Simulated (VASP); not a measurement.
# B16As16F (a cell with a defect) in VASP: further runs

Aim: see how the results for B16As16F (a cell with a defect) move with the level of theory and the settings. Levels: PBE, PBE0. Tasks: single point.

Everything below comes from runs of VASP 6.6.1. Logs are shortened: lines on timing, memory, paths and dates and some standing lists are left out, and cuts for length are marked.

### 1 The cell of the first run

The cell holds a defect, 33 atoms: a = 8.330 Å, b = 8.330 Å, c = 8.330 Å, α = 109.47°, β = 109.47°, γ = 109.47°.

### 2 Single point, PBE

Contents of INCAR:

```
PREC = Accurate
ENCUT = 520
EDIFF = 1E-6
ISMEAR = -1
SIGMA = 0.01
LREAL = Auto
LASPH = T
NELM = 120
ALGO = Normal
ISIF = 2
LWAVE = F
LCHARG = T
GGA = PE
LELF = T
LVHAR = T
NELECT = 136.0
NBANDS = 90
GGA_COMPAT = F
```

Contents of KPOINTS:

```
regular mesh
0
Gamma
  1 1 1
```

Contents of POSCAR:

```
B16As16F
1.0
   -4.8093418000      4.8093418000     -4.8093418000
    4.8093418000      4.8093418000      4.8093418000
    4.8093418000     -4.8093418000     -4.8093418000
B As F
16 16 1
Direct
   -0.0009943149     -0.0030583187      0.7449080662
    0.0140781219      0.2625763675      0.5070785362
    0.0021749338      0.4985163458      0.2465417409
   -0.0126674299      0.7490200634     -0.0064065939
    0.2527771056     -0.0002845504      0.4973127508
    0.2496401898      0.2505340752      0.2465403894
    0.2397140914      0.4880662672     -0.0079240573
    0.2462010498      0.7490607135      0.7487768908
    0.5006455353      0.0105362651      0.2533614891
    0.5005043518      0.2355141404     -0.0064922605
    0.5006082121      0.4947998289      0.7483962774
    0.5006442877      0.7491441968      0.4985461836
    0.7549539315      0.0033479633      0.0029856476
    0.7482143398      0.2475849190      0.7451803488
    0.7513456415      0.5012450976      0.4972208463
    0.7612502193      0.7489545659      0.2529327402
   -0.0025589780     -0.0001309951     -0.0039518921
   -0.0029438540      0.2457594093      0.7458979106
    0.0037820144      0.5031314264      0.4992920237
    0.0038159068      0.7491165423      0.2492664381
    0.2495601373     -0.0050883262      0.7452630004
    0.2545953378      0.2521217145      0.4993145840
    0.2496969544      0.4981879225      0.2449875781
    0.2305818647      0.7490985565     -0.0080435123
    0.5005902263      0.0000284862      0.4959324164
    0.5004048579      0.2526741809      0.2492720522
    0.5004628700      0.4783842770     -0.0088507953
    0.5005279517      0.7491784011      0.7544394121
    0.7709376156      0.0196200445      0.2620576895
    0.7515841357      0.2459140043     -0.0036525788
    0.7466355375      0.4981936406      0.7452497970
    0.7515201976      0.7490318114      0.4958791866
    0.5010211584      0.7491807923      0.1260319032
```

Potentials or basis: VASP PAW PBE potentials, release 64 (B, As, F).

Started as:

```console
> cat potpaw_PBE.64/B/POTCAR potpaw_PBE.64/As/POTCAR potpaw_PBE.64/F/POTCAR > POTCAR
> mpirun -np 1 vasp_gam > vasp.out
```

OUTCAR:

```text
PREC = Accurate
   ENCUT = 520
   EDIFF = 1E-6
   ISMEAR = -1
   LREAL = Auto
   LASPH = T
   NELM = 120
   ISIF = 2
   GGA = PE
   NELECT = 136.0

 ion  position               nearest neighbor table
   1  0.999  0.997  0.745-  32 2.07  18 2.08  17 2.09  21 2.09
   2  0.014  0.263  0.507-  29 2.03  19 2.06  22 2.06  18 2.09
   3  0.002  0.499  0.247-  23 2.07  20 2.08  19 2.09  30 2.09
   4  0.987  0.749  0.994-  24 2.03  31 2.06  17 2.06  20 2.09
   5  0.253  1.000  0.497-  25 2.07  20 2.08  21 2.09  22 2.09
   6  0.250  0.251  0.247-  23 2.07  26 2.08  22 2.09  17 2.09
[... 15 lines left out ...]
  22  0.255  0.252  0.499-  11 2.05   2 2.06   6 2.09   5 2.09
  23  0.250  0.498  0.245-   7 2.05   3 2.07   6 2.07  12 2.10
  24  0.231  0.749  0.992-   4 2.03   8 2.07  33 2.15   7 2.20   9 2.20
  25  0.501  0.000  0.496-   9 2.05  14 2.07   5 2.07  12 2.10
  26  0.500  0.253  0.249-   9 2.03   6 2.08  15 2.08  10 2.09
  27  0.500  0.478  0.991-  10 2.03  11 2.07  33 2.16   7 2.20  16 2.20
  28  0.501  0.749  0.754-  13 2.10   8 2.10  11 2.10  12 2.13
  29  0.771  0.020  0.262-   2 2.03  13 2.07  33 2.15   9 2.20  16 2.20
  30  0.752  0.246  0.996-  13 2.05  10 2.06  14 2.09   3 2.09
  31  0.747  0.498  0.745-  11 2.05   4 2.06  15 2.09  14 2.09
  32  0.752  0.749  0.496-  16 2.05   1 2.07  15 2.07  12 2.10
  33  0.501  0.749  0.126-  29 2.15  24 2.15  27 2.16

  LATTYP: Found a body centered cubic cell.
 ALAT       =     9.6186836000

  Lattice vectors:

 A1 = (  -4.8093418000,   4.8093418000,  -4.8093418000)
 A2 = (   4.8093418000,   4.8093418000,   4.8093418000)
 A3 = (   4.8093418000,  -4.8093418000,  -4.8093418000)

Analysis of symmetry for initial positions (statically):
=====================================================================
 Subroutine PRICEL returns:
 Original cell was already a primitive cell.

 Routine SETGRP: Setting up the symmetry group for a
 body centered cubic supercell.

 Subroutine GETGRP returns: Found  1 space group operations
 (whereof  1 operations were pure point group operations)
 out of a pool of 48 trial point group operations.

The static configuration has the point symmetry C_1 .

Analysis of symmetry for dynamics (positions and initial velocities):
=====================================================================
 Subroutine PRICEL returns:
 Original cell was already a primitive cell.

 Routine SETGRP: Setting up the symmetry group for a
 body centered cubic supercell.

 Subroutine GETGRP returns: Found  1 space group operations
 (whereof  1 operations were pure point group operations)
 out of a pool of 48 trial point group operations.

The dynamic configuration has the point symmetry C_1 .

 Subroutine INISYM returns: Found  1 space group operations
 (whereof  1 operations are pure point group operations),
 and found     1 'primitive' translations

----------------------------------------------------------------------------------------

                                     Primitive cell

  volume of cell :     444.9559

  direct lattice vectors                    reciprocal lattice vectors
    -4.809341800  4.809341800 -4.809341800     0.000000000  0.103964330 -0.103964330
     4.809341800  4.809341800  4.809341800     0.103964330  0.103964330  0.000000000
     4.809341800 -4.809341800 -4.809341800     0.103964330  0.000000000 -0.103964330

  length of vectors
     8.330024349  8.330024349  8.330024349     0.147027766  0.147027766  0.147027766

  position of ions in fractional coordinates (direct lattice)
     0.999005685  0.996941681  0.744908066
     0.014078122  0.262576368  0.507078536
     0.002174934  0.498516346  0.246541741
     0.987332570  0.749020063  0.993593406
     0.252777106  0.999715450  0.497312751
     0.249640190  0.250534075  0.246540389
[... 25 lines left out ...]
     0.751520198  0.749031811  0.495879187
     0.501021158  0.749180792  0.126031903

  ion indices of the primitive-cell ions
   primitive index   ion index
                 1           1
                 2           2
                 3           3
                 4           4
                 5           5
                 6           6
[... 25 lines left out ...]
                32          32
                33          33

----------------------------------------------------------------------------------------

 KPOINTS: regular mesh

Automatic generation of k-mesh.
 Grid dimensions read from file:
 generate k-points for:    1    1    1

 Generating k-lattice:

  Cartesian coordinates                     Fractional coordinates (reciprocal lattice)
     0.000000000  0.103964330 -0.103964330     1.000000000  0.000000000  0.000000000
     0.103964330  0.103964330  0.000000000     0.000000000  1.000000000  0.000000000
     0.103964330  0.000000000 -0.103964330     0.000000000  0.000000000  1.000000000

  Length of vectors
     0.147027766  0.147027766  0.147027766

  Shift w.r.t. Gamma in fractional coordinates (k-lattice)
     0.000000000  0.000000000  0.000000000

 Subroutine IBZKPT returns following result:
 ===========================================

 Found      1 irreducible k-points:

 Following reciprocal coordinates:
            Coordinates               Weight
  0.000000  0.000000  0.000000      1.000000
   k-points           NKPTS =      1   k-points in BZ     NKDIM =      1   number of bands    NBANDS=     90
   number of dos      NEDOS =    301   number of ions     NIONS =     33
   total plane-waves  NPLWV = 262144
   dimension x,y,z NGX =    64 NGY =   64 NGZ =   64
   dimension x,y,z NGXF=   128 NGYF=  128 NGZF=  128
   ions per type =              16  16   1
   NGX,Y,Z   is equivalent  to a cutoff of  12.77, 12.77, 12.77 a.u.
   NGXF,Y,Z  is equivalent  to a cutoff of  25.55, 25.55, 25.55 a.u.
 SYSTEM =  unknown system
   PREC   = accura    normal or accurate (medium, high low for compatibility)
   ISTART =      0    job   : 0-new  1-cont  2-samecut
   ICHARG =      2    charge: 1-file 2-atom 10-const
   ISPIN  =      1    spin polarized calculation?
   LNONCOLLINEAR =      F non collinear calculations
   LSORBIT =      F    spin-orbit coupling
   LASPH  =      T    aspherical Exc in radial PAW
   ENCUT  =  520.0 eV  38.22 Ry    6.18 a.u.  15.49 15.49 15.49*2*pi/ulx,y,z
   NELM   =    120;   NELMIN=  2; NELMDL= -5     # of ELM steps
   EDIFF  = 0.1E-05   stopping-criterion for ELM
   LREAL  =      T    real-space projection
   EDIFFG = 0.1E-04   stopping-criterion for IOM
   NSW    =      0    number of steps for IOM
   IBRION =     -1    ionic relax: 0-MD 1-quasi-New 2-CG
   NFREE  =      0    steps in history (QN), initial steepest desc. (CG)
   ISIF   =      2    stress and relaxation
   ISYM   =      2    0-nonsym 1-usesym 2-fastsym
   POTIM  = 0.5000    time-step for ionic-motion
   TEBEG  =    0.0;   TEEND  =   0.0 temperature during run
   PSTRESS=    0.0 pullay stress
   NELECT =     136.0000    total number of electrons
   NUPDOWN=      -1.0000    fix difference up-down
   EMIN   =  10.00;   EMAX   =-10.00  energy-range for DOS
   EFERMI =   0.00;   METHOD = LEGACY
   ISMEAR =    -1;   SIGMA  =   0.01  broadening in eV -4-tet -1-fermi 0-gaus
   EFERMI_NEDOS =   21; number of points for ismear=-14 and -15
   IALGO  =     38    algorithm
   IMIX   =      4    mixing-type and parameters
     AMIX     =   0.40;   BMIX     =  1.00
     AMIX_MAG =   1.60;   BMIX_MAG =  1.00
  volume/ion in A,a.u.               =      13.48        90.99
  Fermi-wavevector in a.u.,A,eV,Ry     =   1.102763  2.083920 16.545856  1.216086
  Thomas-Fermi vector in A             =   2.239211
   LORBIT       =      0    0 simple, 1 ext, 2 COOP (PROOUT), +10 PAW based schemes
   GGA     = PE    functional components
   LHFCALC =     F    Hartree Fock is set to
   AEXX    =    0.0000 exact exchange contribution
   IVDW    =     0    specifies the selected vdW correction
   LEPSILON=     F    determine dielectric tensor
   LRPA    =     F    only Hartree local field effects (RPA)
 non-spin polarized calculation
  energy-cutoff  :      520.00
  volume of cell :      444.96
 maximum number of plane-waves:      5997
 NGX is ok and might be reduce to    64
   NGX = 31   NGY = 31   NGZ = 31

 number of electron     136.0000001 magnetization

 Free energy of the ion-electron system (eV)
  ---------------------------------------------------
  ext. energy  EPLUGINS =         0.00000000
  ---------------------------------------------------
  free energy    TOTEN  =      -171.12302567 eV

  energy without entropy =     -171.12302567  energy(sigma->0) =     -171.12302567

 E-fermi :   6.3572     XC(G=0): -10.6015

 val. band max:        6.0741678918   @ k =   0.0000   0.0000   0.0000
 cond. band min:       7.3974534343   @ k =   0.0000   0.0000   0.0000
 fundamental gap:      1.3232855425
 Fermi energy:         6.3571683343

 k-point     1 :       0.0000    0.0000    0.0000
  band No.  band energies     occupation
      1     -18.4802      2.00000
      2      -9.1510      2.00000
      3      -6.8933      2.00000
      4      -6.8920      2.00000
      5      -6.8675      2.00000
      6      -6.8668      2.00000
[... 72 lines left out ...]
     79       9.3493      0.00000
     80       9.3742      0.00000
 [bands above 80 left out]

------------------------ aborting loop because EDIFF is reached ----------------------------------------

  FORCE on cell =-STRESS in cart. coord.  units (eV):
  Direction    XX          YY          ZZ          XY          YZ          ZX
  --------------------------------------------------------------------------------------
  -------------------------------------------------------------------------------------
  Total       25.7155496     25.7196779     25.6660196      6.2196091     -6.1445039      6.1535162
  in kB       92.5954127     92.6102775     92.4170672     22.3952932    -22.1248575     22.1573087
  external PRESSURE =      92.5409192 kB  Pullay stress =       0.0000000 kB

 VOLUME and BASIS-vectors are now :
 -----------------------------------------------------------------------------
  energy-cutoff  :      520.00
  volume of cell :      444.96
      direct lattice vectors                 reciprocal lattice vectors
    -4.809341800  4.809341800 -4.809341800     0.000000000  0.103964330 -0.103964330
     4.809341800  4.809341800  4.809341800     0.103964330  0.103964330  0.000000000
     4.809341800 -4.809341800 -4.809341800     0.103964330  0.000000000 -0.103964330

 POSITION                                       TOTAL-FORCE (eV/Angst)
 -----------------------------------------------------------------------------------
      3.57259      6.01668     -3.59244        -0.004447     -0.002284     -0.009898
      3.63383     -1.10819     -1.24360         0.009373     -0.001276     -0.002703
      3.57278      1.22229      1.20137        -0.004011     -0.010467      0.000414
      3.63240      3.57218     -5.92466         0.011369     -0.005841      0.002754
      5.98403      3.63192      1.20053         0.001853      0.005098      0.005198
      1.19000      1.21981     -1.18140        -0.002658      0.001153      0.006160
[... 25 lines left out ...]
      2.37289      4.83182     -2.39682         0.000676     -0.001271      0.010294
      1.79962      5.40652      0.58735        -0.016803     -0.003962     -0.003940
 -----------------------------------------------------------------------------------
    total drift:                                0.015822     -0.010211     -0.014933

  FREE ENERGIE OF THE ION-ELECTRON SYSTEM (eV)
  ---------------------------------------------------
  free  energy   TOTEN  =      -171.1230256708 eV

  energy  without entropy=     -171.1230256708  energy(sigma->0) =     -171.12302567
```

Run time: 83 s. Hardware: 1 thread of Intel Xeon 8481C, shared host; peak memory 0.54 GiB.

What came out:

```yaml
Free_energy: -171.1230 eV
Largest_force: 0.044 eV/Å
```

Forces on the atoms (eV/Å):
```
B   -0.004 -0.002 -0.010
B    0.009 -0.001 -0.003
B   -0.004 -0.010  0.000
B    0.011 -0.006  0.003
B    0.002  0.005  0.005
B   -0.003  0.001  0.006
B    0.000  0.015 -0.002
B   -0.008  0.006 -0.012
B   -0.042 -0.004 -0.004
B   -0.003 -0.007 -0.008
B    0.013  0.001  0.002
B    0.004 -0.011 -0.009
B   -0.005 -0.013  0.005
B   -0.003  0.006  0.004
B    0.002  0.008  0.000
B   -0.001  0.005  0.012
As  -0.004  0.007 -0.002
As  -0.013 -0.012  0.005
As  -0.004 -0.001  0.007
As  -0.011  0.009 -0.014
As   0.014  0.014  0.007
As  -0.005 -0.006  0.006
As  -0.003  0.004  0.002
As   0.007  0.004 -0.020
As   0.002  0.003 -0.002
As   0.010  0.008  0.002
As   0.044  0.002  0.000
As  -0.005  0.002 -0.001
As   0.002 -0.028 -0.002
As   0.016  0.005  0.019
As  -0.003  0.002 -0.005
As   0.001 -0.001  0.010
F   -0.017 -0.004 -0.004
```

Caveat: the k points lie up to 0.92 Å⁻¹ apart, too coarse for converged energies, forces and pressures; the cell carries a net charge on a neutralising background, which shifts energy and pressure; the cell is charged against a uniform background, so pressure and absolute levels hang on convention.

(Continued in part 2 of 2.)
